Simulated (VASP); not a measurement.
# TePb (Fm-3m) in VASP: further runs

Aim: see how the results for TePb move with the level of theory and the settings. Levels: PBE, PBEsol. Tasks: elastic constants.

All numbers are computed with VASP 6.6.1; they aren't measurements. Logs are shortened: lines on timing, memory, paths and dates and some standing lists are left out, and cuts for length are marked.

### Step 1. The cell of the first run

The structure is cubic, space group Fm-3m (No. 225). Conventional cell: a = 6.462 Å, b = 6.462 Å, c = 6.462 Å, α = 90.00°, β = 90.00°, γ = 90.00°. Pb (site symmetry m-3m) has 6 Te at 3.23 Å within 4.3 Å. Within 4.3 Å of Te (site symmetry m-3m) lie 6 Pb at 3.23 Å.

### Step 2. Elastic constants, PBE

File INCAR:

```
PREC     = Accurate       # precision mode
ENCUT    = 600            # plane-wave cutoff, eV
EDIFF    = 1E-8           # SCF threshold, eV
ISMEAR   = 0              # smearing method
SIGMA    = 0.01           # smearing width, eV
LREAL    = False          # projectors in reciprocal space
LASPH    = True           # aspherical terms in the spheres
NELM     = 60             # most SCF steps
ALGO     = Normal         # electronic algorithm
ISIF     = 3              # what is computed and relaxed
LWAVE    = False          # write WAVECAR
LCHARG   = True           # write CHGCAR
GGA      = PE             # functional
IBRION   = 6              # ionic algorithm
NFREE    = 2            
POTIM    = 0.015          # step
NSW      = 1              # ionic steps
```

File KPOINTS:

```
regular mesh
0
Gamma
  5 5 5
```

File POSCAR:

```
TePb
1.0
    0.0000000000      3.2310000000      3.2310000000
    3.2310000000      0.0000000000      3.2310000000
    3.2310000000      3.2310000000      0.0000000000
Pb Te
1 1
Direct
    0.0000000000      0.0000000000      0.0000000000
    0.5000000000      0.5000000000      0.5000000000
```

Potentials or basis: VASP PAW PBE potentials, release 64 (Pb_d, Te).

The run is started by

```console
cat potpaw_PBE.64/Pb_d/POTCAR potpaw_PBE.64/Te/POTCAR > POTCAR
mpirun -np 1 vasp_std > vasp.out
```

OUTCAR:

```text
PREC = Accurate
   ENCUT = 600
   EDIFF = 1E-8
   ISMEAR = 0
   LREAL = False
   LASPH = True
   NELM = 60
   ISIF = 3
   GGA = PE
   IBRION = 6
   NFREE = 2
   POTIM = 0.015
   NSW = 1

 ion  position               nearest neighbor table
   1  0.000  0.000  0.000-   2 3.23   2 3.23   2 3.23   2 3.23   2 3.23   2 3.23
   2  0.500  0.500  0.500-   1 3.23   1 3.23   1 3.23   1 3.23   1 3.23   1 3.23

  LATTYP: Found a face centered cubic cell.
 ALAT       =     6.4620000000

  Lattice vectors:

 A1 = (   0.0000000000,   3.2310000000,   3.2310000000)
 A2 = (   3.2310000000,   0.0000000000,   3.2310000000)
 A3 = (   3.2310000000,   3.2310000000,   0.0000000000)

Analysis of symmetry for initial positions (statically):
=====================================================================
 Subroutine PRICEL returns:
 Original cell was already a primitive cell.

 Routine SETGRP: Setting up the symmetry group for a
 face centered cubic supercell.

 Subroutine GETGRP returns: Found 48 space group operations
 (whereof 48 operations were pure point group operations)
 out of a pool of 48 trial point group operations.

The static configuration has the point symmetry O_h .

Analysis of symmetry for dynamics (positions and initial velocities):
=====================================================================
 Subroutine PRICEL returns:
 Original cell was already a primitive cell.

 Routine SETGRP: Setting up the symmetry group for a
 face centered cubic supercell.

 Subroutine GETGRP returns: Found 48 space group operations
 (whereof 48 operations were pure point group operations)
 out of a pool of 48 trial point group operations.

The dynamic configuration has the point symmetry O_h .

 Subroutine INISYM returns: Found 48 space group operations
 (whereof 48 operations are pure point group operations),
 and found     1 'primitive' translations

----------------------------------------------------------------------------------------

                                     Primitive cell

  volume of cell :      67.4592

  direct lattice vectors                    reciprocal lattice vectors
     0.000000000  3.231000000  3.231000000    -0.154750851  0.154750851  0.154750851
     3.231000000  0.000000000  3.231000000     0.154750851 -0.154750851  0.154750851
     3.231000000  3.231000000  0.000000000     0.154750851  0.154750851 -0.154750851

  length of vectors
     4.569324020  4.569324020  4.569324020     0.268036337  0.268036337  0.268036337

  position of ions in fractional coordinates (direct lattice)
     0.000000000  0.000000000  0.000000000
     0.500000000  0.500000000  0.500000000

  ion indices of the primitive-cell ions
   primitive index   ion index
                 1           1
                 2           2

----------------------------------------------------------------------------------------

 KPOINTS: regular mesh

Automatic generation of k-mesh.
 Grid dimensions read from file:
 generate k-points for:    5    5    5

 Generating k-lattice:

  Cartesian coordinates                     Fractional coordinates (reciprocal lattice)
    -0.030950170  0.030950170  0.030950170     0.200000000  0.000000000  0.000000000
     0.030950170 -0.030950170  0.030950170     0.000000000  0.200000000  0.000000000
[... 69 lines left out ...]
   LHFCALC =     F    Hartree Fock is set to
   AEXX    =    0.0000 exact exchange contribution
   IVDW    =     0    specifies the selected vdW correction
   LEPSILON=     F    determine dielectric tensor
   LRPA    =     F    only Hartree local field effects (RPA)
 finite differences with symmetry
 non-spin polarized calculation
 Gauss-broadening in eV      SIGMA  =   0.01
  energy-cutoff  :      600.00
  volume of cell :       67.46
 maximum number of plane-waves:      2263
 NGX is ok and might be reduce to    40
   NGX = 19   NGY = 19   NGZ = 19

--------------------------------------- Ionic step        1  -------------------------------------------

 number of electron      19.9999998 magnetization

 Free energy of the ion-electron system (eV)
  ---------------------------------------------------
  ext. energy  EPLUGINS =         0.00000000
  ---------------------------------------------------
  free energy    TOTEN  =        -7.50278197 eV

  energy without entropy =       -7.50278197  energy(sigma->0) =       -7.50278197

------------------------ aborting loop because EDIFF is reached ----------------------------------------

  FORCE on cell =-STRESS in cart. coord.  units (eV):
  Direction    XX          YY          ZZ          XY          YZ          ZX
  --------------------------------------------------------------------------------------
  -------------------------------------------------------------------------------------
  Total        0.8917225      0.8917225      0.8917225      0.0000000      0.0000000      0.0000000
  in kB       21.1787080     21.1787080     21.1787080      0.0000000      0.0000000      0.0000000
  external PRESSURE =      21.1787080 kB  Pullay stress =       0.0000000 kB
[... 89 lines left out ...]
  FREE ENERGIE OF THE ION-ELECTRON SYSTEM (eV)
  ---------------------------------------------------
  free  energy   TOTEN  =        -7.4828480164 eV

  energy  without entropy=       -7.4828480164  energy(sigma->0) =       -7.48284802

[... ionic steps 4 to 14 ...]

--------------------------------------- Ionic step       15  -------------------------------------------

 number of electron      19.9999999 magnetization

------------------------ aborting loop because EDIFF is reached ----------------------------------------
[... 67 lines left out ...]
--------------------------------------- Ionic step       17  -------------------------------------------

 number of electron      19.9999998 magnetization

 Free energy of the ion-electron system (eV)
  ---------------------------------------------------
  ext. energy  EPLUGINS =         0.00000000
  ---------------------------------------------------
  free energy    TOTEN  =        -7.50274289 eV

  energy without entropy =       -7.50274289  energy(sigma->0) =       -7.50274289

 E-fermi :   5.5266     XC(G=0):  -9.3015

 val. band max:        5.4619918835   @ k =   0.0000  -0.2000   0.2000
 cond. band min:       6.6693017100   @ k =   0.4000   0.0000   0.0000
 fundamental gap:      1.2073098264
 Fermi energy:         5.5266190577

 k-point     1 :       0.0000    0.0000    0.0000
  band No.  band energies     occupation
      1     -11.0993      2.00000
      2     -11.0993      2.00000
      3     -11.0899      2.00000
      4     -11.0899      2.00000
      5     -11.0899      2.00000
      6      -6.3956      2.00000
      7       0.0285      2.00000
      8       4.2763      2.00000
      9       4.2769      2.00000
     10       4.2769      2.00000
     11       9.7004      0.00000
     12       9.7004      0.00000
     13       9.7021      0.00000
     14      11.4203      0.00000
[... 316 lines left out ...]
  FREE ENERGIE OF THE ION-ELECTRON SYSTEM (eV)
  ---------------------------------------------------
  free  energy   TOTEN  =        -7.5027428891 eV

  energy  without entropy=       -7.5027428891  energy(sigma->0) =       -7.50274289

 INTERNAL STRAIN TENSORS FROM STRAINED CELLS
 ============================================

 INTERNAL STRAIN TENSOR FOR ION    1 for displacements in x,y,z  (eV/Angst):
          X           Y           Z          XY          YZ          ZX
  --------------------------------------------------------------------------------
  x    -0.00000    -0.00000     0.00000     0.00000     0.00000    -0.00000
  y     0.00000    -0.00000    -0.00000     0.00000    -0.00000     0.00000
  z    -0.00000     0.00000     0.00000    -0.00000    -0.00000     0.00000

 INTERNAL STRAIN TENSORS FROM DISPLACED ATOMS
 ============================================

 INTERNAL STRAIN TENSOR FOR ION    1 for displacements in x,y,z  (eV/Angst):
          X           Y           Z          XY          YZ          ZX
  --------------------------------------------------------------------------------
  x     0.00000     0.00000     0.00000     0.00000     0.00000     0.00000
  y     0.00000     0.00000     0.00000     0.00000     0.00000     0.00000
  z     0.00000     0.00000     0.00000     0.00000     0.00000     0.00000

 INTERNAL STRAIN TENSOR FOR ION    2 for displacements in x,y,z  (eV/Angst):
          X           Y           Z          XY          YZ          ZX
  --------------------------------------------------------------------------------
  x     0.00000     0.00000     0.00000     0.00000     0.00000     0.00000
  y     0.00000     0.00000     0.00000     0.00000     0.00000     0.00000
  z     0.00000     0.00000     0.00000     0.00000     0.00000     0.00000

 Eigenvectors and eigenvalues of the dynamical matrix
 ----------------------------------------------------

   1 f  =    1.037717 THz     6.520167 2PiTHz   34.614509 cm-1     4.291650 meV
             X         Y         Z           dx          dy          dz
      0.000000  0.000000  0.000000    -0.545607   -0.243408    0.150979
      3.231000  3.231000  3.231000     0.697323    0.311092   -0.192961
[... 21 lines left out ...]
   6 f/i=    0.001490 THz     0.009363 2PiTHz    0.049709 cm-1     0.006163 meV
             X         Y         Z           dx          dy          dz
      0.000000  0.000000  0.000000    -0.163494    0.605886    0.475860
      3.231000  3.231000  3.231000    -0.127923    0.474064    0.372327

--------------------------------------------------------------------------------------------------------

 ELASTIC MODULI CONTR FROM IONIC RELAXATION (kBar)
 Direction    XX          YY          ZZ          XY          YZ          ZX
 --------------------------------------------------------------------------------
 XX           0.0000      0.0000      0.0000      0.0000      0.0000      0.0000
 YY           0.0000      0.0000      0.0000      0.0000      0.0000      0.0000
 ZZ           0.0000      0.0000      0.0000      0.0000      0.0000      0.0000
 XY           0.0000      0.0000      0.0000      0.0000      0.0000      0.0000
 YZ           0.0000      0.0000      0.0000      0.0000      0.0000      0.0000
 ZX           0.0000      0.0000      0.0000      0.0000      0.0000      0.0000
 --------------------------------------------------------------------------------

 TOTAL ELASTIC MODULI (kBar)
 Direction    XX          YY          ZZ          XY          YZ          ZX
 --------------------------------------------------------------------------------
 XX        1284.5480     48.7693     48.7693      0.0000      0.0000     -0.0000
 YY          48.7693   1284.5480     48.7693     -0.0000      0.0000     -0.0000
 ZZ          48.7693     48.7693   1284.5480      0.0000     -0.0000     -0.0000
 XY           0.0000     -0.0000      0.0000    140.5906      0.0000     -0.0000
 YZ           0.0000      0.0000     -0.0000      0.0000    140.5906      0.0000
 ZX          -0.0000     -0.0000     -0.0000     -0.0000      0.0000    140.5906
 --------------------------------------------------------------------------------
```

Run time: 7.9 min. Hardware: 1 thread of Intel Xeon Platinum 8259CL at 2.50GHz (Skylake/Cascade Lake), shared host; peak memory 0.28 GiB.

What came out:

```yaml
Elastic_constants_C11_C12_C44: 131, 7, 14 GPa
Voigt_bulk_modulus: 48 GPa
Highest_phonon_frequency_at_Γ_LO-TO_splitting_left_out: 35 cm⁻¹
```

Phonon frequencies in cm⁻¹ (negative: imaginary):
```tsv
q point	frequencies
(0.000, 0.000, 0.000)	0 0 0 35 35 35
```

Elastic tensor in Voigt notation (GPa, in the Cartesian axes of the cell as first typed):
```
131   7   7   0   0   0
  7 131   7   0   0   0
  7   7 131   0   0   0
  0   0   0  14   0   0
  0   0   0   0  14   0
  0   0   0   0   0  14
```

Clamped-ion elastic tensor (GPa):
```
131   7   7   0   0   0
  7 131   7   0   0   0
  7   7 131   0   0   0
  0   0   0  14   0   0
  0   0   0   0  14   0
  0   0   0   0   0  14
```

Pressure term: the cell is under a pressure of 2.1 GPa, the mean of the first three numbers on the first "in kB" line of OUTCAR. By convention, VASP's IBRION = 6 tables give the curvature of the energy in logarithmic strain, while the moduli and stability follow from the slopes of stress against strain. In a stressed cell the two differ by the pressure in the nine constants of the upper-left block (C11, C12, …, C33). So 2.1 GPa was added to those nine, and the others, such as C44, are unchanged. That makes C11 131 GPa in place of 128, and the Voigt bulk modulus 48 GPa in place of 46. The table in the OUTCAR excerpt is as VASP printed it.

Caveat: the cell is under stress, which shifts elastic constants; this odd mesh misses L, so gap, dielectric constants and Born charges aren't listed; spin-orbit coupling is left out, which moves the levels of the heavy elements.

### Step 3. Elastic constants, PBEsol

File INCAR:

```
SYSTEM = TePb
ALGO     = Normal         ! electronic algorithm
EDIFF    = 1E-8           ! SCF threshold, eV
ENCUT    = 600            ! plane-wave cutoff, eV
GGA      = PS             ! functional
IBRION   = 6              ! ionic algorithm
ISIF     = 3              ! what is computed and relaxed
ISMEAR   = 0              ! smearing method
LASPH    = .TRUE.         ! aspherical terms in the spheres
LCHARG   = .FALSE.        ! write CHGCAR
LREAL    = .FALSE.        ! projectors in reciprocal space
LWAVE    = .FALSE.        ! write WAVECAR
NBANDS   = 17             ! bands
NELM     = 60             ! most SCF steps
NFREE    = 2            
NSW      = 1              ! ionic steps
POTIM    = 0.015          ! step
PREC     = Accurate       ! precision mode
SIGMA    = 0.01           ! smearing width, eV
```

File KPOINTS:

```
k-points
0
G
  5 5 5
  0 0 0
```

POSCAR is that of step 2.

Potentials or basis: VASP PAW PBE potentials, release 64 (Pb_d, Te).

The run is started by

```console
cat potpaw_PBE.64/Pb_d/POTCAR potpaw_PBE.64/Te/POTCAR > POTCAR
mpirun -np 1 vasp_std > vasp.out
```

Wall time 10 min (1 thread of Intel Xeon Platinum 8259CL at 2.50GHz (Skylake/Cascade Lake), shared host); peak memory 0.29 GiB.

The run converged. Its results:

| Item | Value |
| --- | --- |
| Elastic constants C11, C12, C44 | 121, 4, 15 GPa |
| Voigt bulk modulus | 43 GPa |
| Highest phonon frequency at Γ, LO-TO splitting left out | 21 cm⁻¹ |

Phonon frequencies in cm⁻¹ (negative: imaginary):
```csv
q point,frequencies
"(0.000, 0.000, 0.000)",0 0 0 21 21 21
```

Elastic tensor in Voigt notation (GPa, in the Cartesian axes of the cell as first typed):
```
121   4   4   0   0   0
  4 121   4   0   0   0
  4   4 121   0   0   0
  0   0   0  15   0   0
  0   0   0   0  15   0
  0   0   0   0   0  15
```

Clamped-ion elastic tensor (GPa):
```
121   4   4   0   0   0
  4 121   4   0   0   0
  4   4 121   0   0   0
  0   0   0  15   0   0
  0   0   0   0  15   0
  0   0   0   0   0  15
```

Pressure term: here the cell is under a tension of 0.39 GPa (a pressure of −0.39 GPa), so 0.39 GPa was taken from the nine constants of the upper-left block (C11, C12, …, C33). That makes C11 121 GPa in place of 122, and the Voigt bulk modulus 43 GPa in place of 44.

Caveat: this odd mesh misses L, so gap, dielectric constants and Born charges aren't listed; the PAW data sets were made with another functional, which shifts forces and pressure a little; spin-orbit coupling is left out, which moves the levels of the heavy elements.
